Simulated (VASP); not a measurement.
# ZnS (P6_3mc) in VASP: relaxation of cell and atoms with PBE

Aim: the relaxation of cell and atoms of ZnS with PBE.

Program: VASP 6.6.1. These are calculated values, not measurements. Logs are shortened: lines on timing, memory, paths and dates and some standing lists are left out, and cuts for length are marked.

## 1. The cell of the first run

The structure is hexagonal, space group P6_3mc (No. 186). The conventional cell has a = 3.821 Å, b = 3.821 Å, c = 6.240 Å, α = 90.00°, β = 90.00°, γ = 120.00°. Within 3.1 Å of Zn (site symmetry 3m) lie 4 S at 2.34 Å. S (site symmetry 3m) has 4 Zn at 2.34 Å within 3.1 Å.

## 2. Relaxation of cell and atoms, PBE

The input, INCAR:

```
SYSTEM = ZnS
PREC = Accurate ; ENCUT = 600
EDIFF = 1E-6 ; ISMEAR = 0
SIGMA = 0.02 ; LREAL = .FALSE.
LASPH = .TRUE. ; NELM = 60
ALGO = Normal ; ISIF = 3
LWAVE = .FALSE. ; LCHARG = .FALSE.
GGA = PE ; IBRION = 2
NSW = 100 ; EDIFFG = -0.005
```

The input, KPOINTS:

```
regular mesh
0
G
  12 12 6
  0 0 0
```

The input, POSCAR:

```
ZnS
1.0
    3.8212050000      0.0000000000      0.0000000000
   -1.9106030000      3.3092610000      0.0000000000
    0.0000000000      0.0000000000      6.2400020000
Zn S
2 2
Direct
    0.0000000000      0.0000000000      0.0000000000
    0.3333333300      0.6666666700      0.5000000000
    0.0000000000      0.0000000000      0.3750000000
    0.3333333300      0.6666666700      0.8750000000
```

Potentials or basis: VASP PAW PBE potentials, release 64 (Zn, S).

The run is started by

```
$ cat potpaw_PBE.64/Zn/POTCAR potpaw_PBE.64/S/POTCAR > POTCAR
$ mpirun -np 1 vasp_std > vasp.out
```

OUTCAR:

```text
SYSTEM = ZnS
   PREC = Accurate
   ENCUT = 600
   EDIFF = 1E-6
   ISMEAR = 0
   LREAL = .FALSE.
   LASPH = .TRUE.
   NELM = 60
   ISIF = 3
   GGA = PE
   IBRION = 2
   NSW = 100
   EDIFFG = -0.005

 ion  position               nearest neighbor table
   1  0.000  0.000  0.000-   4 2.34   3 2.34   4 2.34   4 2.34
   2  0.333  0.667  0.500-   3 2.34   4 2.34   3 2.34   3 2.34
   3  0.000  0.000  0.375-   2 2.34   1 2.34   2 2.34   2 2.34
   4  0.333  0.667  0.875-   1 2.34   2 2.34   1 2.34   1 2.34

  LATTYP: Found a hexagonal cell.
 ALAT       =     3.8212050000
 C/A-ratio  =     1.6329932574

  Lattice vectors:

 A1 = (   3.8212050000,   0.0000000000,   0.0000000000)
 A2 = (  -1.9106030000,   3.3092610000,   0.0000000000)
 A3 = (   0.0000000000,   0.0000000000,   6.2400020000)

Analysis of symmetry for initial positions (statically):
=====================================================================
 Subroutine PRICEL returns:
 Original cell was already a primitive cell.

 Routine SETGRP: Setting up the symmetry group for a
 hexagonal supercell.

 Subroutine GETGRP returns: Found 12 space group operations
 (whereof  6 operations were pure point group operations)
 out of a pool of 24 trial point group operations.

The static configuration has the point symmetry C_3v.
 The point group associated with its full space group is C_6v.

Analysis of symmetry for dynamics (positions and initial velocities):
=====================================================================
 Subroutine PRICEL returns:
 Original cell was already a primitive cell.

 Routine SETGRP: Setting up the symmetry group for a
 hexagonal supercell.

 Subroutine GETGRP returns: Found 12 space group operations
 (whereof  6 operations were pure point group operations)
 out of a pool of 24 trial point group operations.

The dynamic configuration has the point symmetry C_3v.
 The point group associated with its full space group is C_6v.

 Subroutine INISYM returns: Found 12 space group operations
 (whereof  6 operations are pure point group operations),
 and found     1 'primitive' translations

----------------------------------------------------------------------------------------

                                     Primitive cell

  volume of cell :      78.9071

  direct lattice vectors                    reciprocal lattice vectors
     3.821205000  0.000000000  0.000000000     0.261697554  0.151091174  0.000000000
    -1.910603000  3.309261000  0.000000000     0.000000000  0.302182270  0.000000000
     0.000000000  0.000000000  6.240002000     0.000000000  0.000000000  0.160256359

  length of vectors
     3.821205000  3.821205594  6.240002000     0.302182317  0.302182270  0.160256359

  position of ions in fractional coordinates (direct lattice)
     0.000000000  0.000000000  0.000000000
     0.333333330  0.666666670  0.500000000
     0.000000000  0.000000000  0.375000000
     0.333333330  0.666666670  0.875000000

  ion indices of the primitive-cell ions
   primitive index   ion index
                 1           1
                 2           2
                 3           3
                 4           4

----------------------------------------------------------------------------------------

 KPOINTS: regular mesh

Automatic generation of k-mesh.
 Grid dimensions read from file:
 generate k-points for:   12   12    6

 Generating k-lattice:

  Cartesian coordinates                     Fractional coordinates (reciprocal lattice)
     0.021808129  0.012590931  0.000000000     0.083333333 -0.000000000  0.000000000
     0.000000000  0.025181856  0.000000000     0.000000000  0.083333333  0.000000000
     0.000000000  0.000000000  0.026709393     0.000000000  0.000000000  0.166666667

  Length of vectors
     0.025181860  0.025181856  0.026709393

  Shift w.r.t. Gamma in fractional coordinates (k-lattice)
     0.000000000  0.000000000  0.000000000

 Subroutine IBZKPT returns following result:
 ===========================================

 Found     76 irreducible k-points:

 Following reciprocal coordinates:
            Coordinates               Weight
  0.000000  0.000000  0.000000      1.000000
  0.083333 -0.000000  0.000000      6.000000
  0.166667  0.000000  0.000000      6.000000
  0.250000  0.000000  0.000000      6.000000
  0.333333 -0.000000  0.000000      6.000000
  0.416667 -0.000000  0.000000      6.000000
[... 16 lines left out ...]
  0.250000  0.000000  0.166667     12.000000
  0.333333 -0.000000  0.166667     12.000000
 [... further k-points ...]
   k-points           NKPTS =     76   k-points in BZ     NKDIM =     76   number of bands    NBANDS=     22
   number of dos      NEDOS =    301   number of ions     NIONS =      4
   total plane-waves  NPLWV =  51200
   dimension x,y,z NGX =    32 NGY =   32 NGZ =   50
   dimension x,y,z NGXF=    64 NGYF=   64 NGZF=  100
   ions per type =               2   2
   NGX,Y,Z   is equivalent  to a cutoff of  13.92, 13.92, 13.32 a.u.
   NGXF,Y,Z  is equivalent  to a cutoff of  27.84, 27.84, 26.64 a.u.
 SYSTEM =  ZnS
   PREC   = accura    normal or accurate (medium, high low for compatibility)
   ISTART =      0    job   : 0-new  1-cont  2-samecut
   ICHARG =      2    charge: 1-file 2-atom 10-const
   ISPIN  =      1    spin polarized calculation?
   LNONCOLLINEAR =      F non collinear calculations
   LSORBIT =      F    spin-orbit coupling
   LASPH  =      T    aspherical Exc in radial PAW
   ENCUT  =  600.0 eV  44.10 Ry    6.64 a.u.   7.63  7.63 12.46*2*pi/ulx,y,z
   NELM   =     60;   NELMIN=  2; NELMDL= -5     # of ELM steps
   EDIFF  = 0.1E-05   stopping-criterion for ELM
   LREAL  =      F    real-space projection
   EDIFFG = -.5E-02   stopping-criterion for IOM
   NSW    =    100    number of steps for IOM
   IBRION =      2    ionic relax: 0-MD 1-quasi-New 2-CG
   NFREE  =      1    steps in history (QN), initial steepest desc. (CG)
   ISIF   =      3    stress and relaxation
   ISYM   =      2    0-nonsym 1-usesym 2-fastsym
   POTIM  = 0.5000    time-step for ionic-motion
   TEBEG  =    0.0;   TEEND  =   0.0 temperature during run
   PSTRESS=    0.0 pullay stress
   NELECT =      36.0000    total number of electrons
   NUPDOWN=      -1.0000    fix difference up-down
   EMIN   =  10.00;   EMAX   =-10.00  energy-range for DOS
   EFERMI =   0.00;   METHOD = LEGACY
   ISMEAR =     0;   SIGMA  =   0.02  broadening in eV -4-tet -1-fermi 0-gaus
   EFERMI_NEDOS =   21; number of points for ismear=-14 and -15
   IALGO  =     38    algorithm
   IMIX   =      4    mixing-type and parameters
     AMIX     =   0.40;   BMIX     =  1.00
     AMIX_MAG =   1.60;   BMIX_MAG =  1.00
  volume/ion in A,a.u.               =      19.73       133.12
  Fermi-wavevector in a.u.,A,eV,Ry     =   1.260289  2.381602 21.610535  1.588330
  Thomas-Fermi vector in A             =   2.393807
   LORBIT       =      0    0 simple, 1 ext, 2 COOP (PROOUT), +10 PAW based schemes
   GGA     = PE    functional components
   LHFCALC =     F    Hartree Fock is set to
   AEXX    =    0.0000 exact exchange contribution
   IVDW    =     0    specifies the selected vdW correction
   LEPSILON=     F    determine dielectric tensor
   LRPA    =     F    only Hartree local field effects (RPA)
 conjugate gradient relaxation of ions
 non-spin polarized calculation
 Gauss-broadening in eV      SIGMA  =   0.02
  energy-cutoff  :      600.00
  volume of cell :       78.91
 maximum number of plane-waves:      2659
 NGX is ok and might be reduce to    32

--------------------------------------- Ionic step        1  -------------------------------------------

 number of electron      36.0000018 magnetization

 Free energy of the ion-electron system (eV)
  ---------------------------------------------------
  ext. energy  EPLUGINS =         0.00000000
  ---------------------------------------------------
  free energy    TOTEN  =       -13.68206349 eV

  energy without entropy =      -13.68206349  energy(sigma->0) =      -13.68206349

------------------------ aborting loop because EDIFF is reached ----------------------------------------

  FORCE on cell =-STRESS in cart. coord.  units (eV):
  Direction    XX          YY          ZZ          XY          YZ          ZX
  --------------------------------------------------------------------------------------
  -------------------------------------------------------------------------------------
  Total        0.8160080      0.8160082      1.0690750     -0.0000001      0.0000000      0.0000000
  in kB       16.5687176     16.5687216     21.7071421     -0.0000025      0.0000000      0.0000000
  external PRESSURE =      18.2815271 kB  Pullay stress =       0.0000000 kB
[... 95 lines left out ...]
  FREE ENERGIE OF THE ION-ELECTRON SYSTEM (eV)
  ---------------------------------------------------
  free  energy   TOTEN  =       -13.6934618423 eV

  energy  without entropy=      -13.6934618423  energy(sigma->0) =      -13.69346184

[... ionic steps 4 to 7 ...]

--------------------------------------- Ionic step        8  -------------------------------------------

 number of electron      36.0000013 magnetization

------------------------ aborting loop because EDIFF is reached ----------------------------------------

  FORCE on cell =-STRESS in cart. coord.  units (eV):
  Direction    XX          YY          ZZ          XY          YZ          ZX
  --------------------------------------------------------------------------------------
  -------------------------------------------------------------------------------------
  Total       -0.0223328     -0.0223328     -0.0118015      0.0000000     -0.0000000      0.0000000
  in kB       -0.4421160     -0.4421161     -0.2336310      0.0000001     -0.0000000      0.0000000
  external PRESSURE =      -0.3726211 kB  Pullay stress =       0.0000000 kB
[... 61 lines left out ...]
  energy  without entropy=      -13.6935267927  energy(sigma->0) =      -13.69352679

--------------------------------------- Ionic step       10  -------------------------------------------

 number of electron      36.0000013 magnetization

 Free energy of the ion-electron system (eV)
  ---------------------------------------------------
  ext. energy  EPLUGINS =         0.00000000
  ---------------------------------------------------
  free energy    TOTEN  =       -13.69352643 eV

  energy without entropy =      -13.69352643  energy(sigma->0) =      -13.69352643

 E-fermi :   1.9872     XC(G=0):  -9.5066

 val. band max:        1.8941139544   @ k =   0.0000   0.0000   0.0000
 cond. band min:       3.9674580355   @ k =   0.0000   0.0000   0.0000
 fundamental gap:      2.0733440811
 Fermi energy:         1.9872113283

 k-point     1 :       0.0000    0.0000    0.0000
  band No.  band energies     occupation
      1     -11.0988      2.00000
      2     -10.2132      2.00000
      3      -4.3536      2.00000
      4      -4.3420      2.00000
      5      -4.3420      2.00000
      6      -4.2642      2.00000
[... 574 lines left out ...]
      6      -4.1245      2.00000
[... 14 lines left out ...]
     21       7.7422      0.00000
     22       8.1462      0.00000

 [... further k-points ...]
[... 5 lines left out ...]
  --------------------------------------------------------------------------------------
  -------------------------------------------------------------------------------------
  Total       -0.0133697     -0.0133697     -0.0075175      0.0000000      0.0000000      0.0000000
  in kB       -0.2647506     -0.2647506     -0.1488638      0.0000000      0.0000000      0.0000000
  external PRESSURE =      -0.2261217 kB  Pullay stress =       0.0000000 kB
[... 19 lines left out ...]
  FREE ENERGIE OF THE ION-ELECTRON SYSTEM (eV)
  ---------------------------------------------------
  free  energy   TOTEN  =       -13.6935264269 eV

  energy  without entropy=      -13.6935264269  energy(sigma->0) =      -13.69352643

 reached required accuracy - stopping structural energy minimisation
```

It took 7.4 min on 1 thread of Intel Xeon Platinum 8259CL at 2.50GHz (Skylake/Cascade Lake), shared host; peak memory 0.32 GiB.

What came out:

| Property | Result |
| --- | --- |
| Free energy | -13.6935 eV |
| Relaxed volume | 20.23 Å³/atom |
| Relaxed cell | a = 3.848 Å, b = 3.848 Å, c = 6.309 Å, α = 90.00°, β = 90.00°, γ = 120.00° |
| Space group after relaxing (to 0.1 Å) | P6_3mc (No. 186) |
| Energy gained by relaxing | 2.9 meV/atom |
| Ionic steps | 10 |
| Pressure after relaxing | 0.0 GPa |
| Band gap on the k mesh | 2.07 eV |

The path:
| step | energy change (eV) | largest force (eV/Å) | pressure (GPa) | volume (Å³) |
| --- | --- | --- | --- | --- |
| 1 | 0.0000 | 0.0057 | 1.83 | 78.91 |
| 2 | -0.0105 | 0.0105 | -0.54 | 81.51 |
| 3 | -0.0114 | 0.0075 | -0.01 | 80.90 |
| 4 | -0.0114 | 0.0077 | -0.04 | 80.94 |
| 5 | -0.0114 | 0.0080 | 0.07 | 80.88 |
| 6 | -0.0114 | 0.0084 | 0.01 | 80.89 |
| 7 | -0.0114 | 0.0056 | -0.01 | 80.90 |
| 8 | -0.0115 | 0.0016 | -0.04 | 80.93 |
| 9 | -0.0115 | 0.0004 | 0.05 | 80.89 |
| 10 | -0.0115 | 0.0005 | -0.02 | 80.91 |

Final structure:
```xyz
4
Lattice="3.8481 0.0000 0.0000 -1.9240 3.3325 0.0000 0.0000 0.0000 6.3092" Properties=species:S:1:pos:R:3 pbc="T T T"
Zn    0.0000    0.0000    0.0014
Zn    0.0000    2.2217    3.1559
S     0.0000    0.0000    2.3646
S     0.0000    2.2217    5.5192
```

Levels at points of the mesh, in eV from the valence-band top:
```csv
k point,band 14,band 15,band 16,band 17,band 18,band 19,band 20,band 21,band 22
"(0.00, 0.00, 0.00)",-0.85,-0.85,-0.07,0.00,0.00,2.07,3.05,6.33,6.33
"(0.50, 0.00, 0.00)",-4.00,-3.13,-2.13,-1.60,-0.84,3.69,4.17,5.14,6.93
"(0.00, 0.00, 0.50)",-2.80,-0.45,-0.45,-0.45,-0.45,3.47,3.47,6.76,6.76
"(0.50, 0.00, 0.50)",-4.73,-1.56,-1.56,-1.54,-1.54,3.54,3.54,5.24,5.24
```
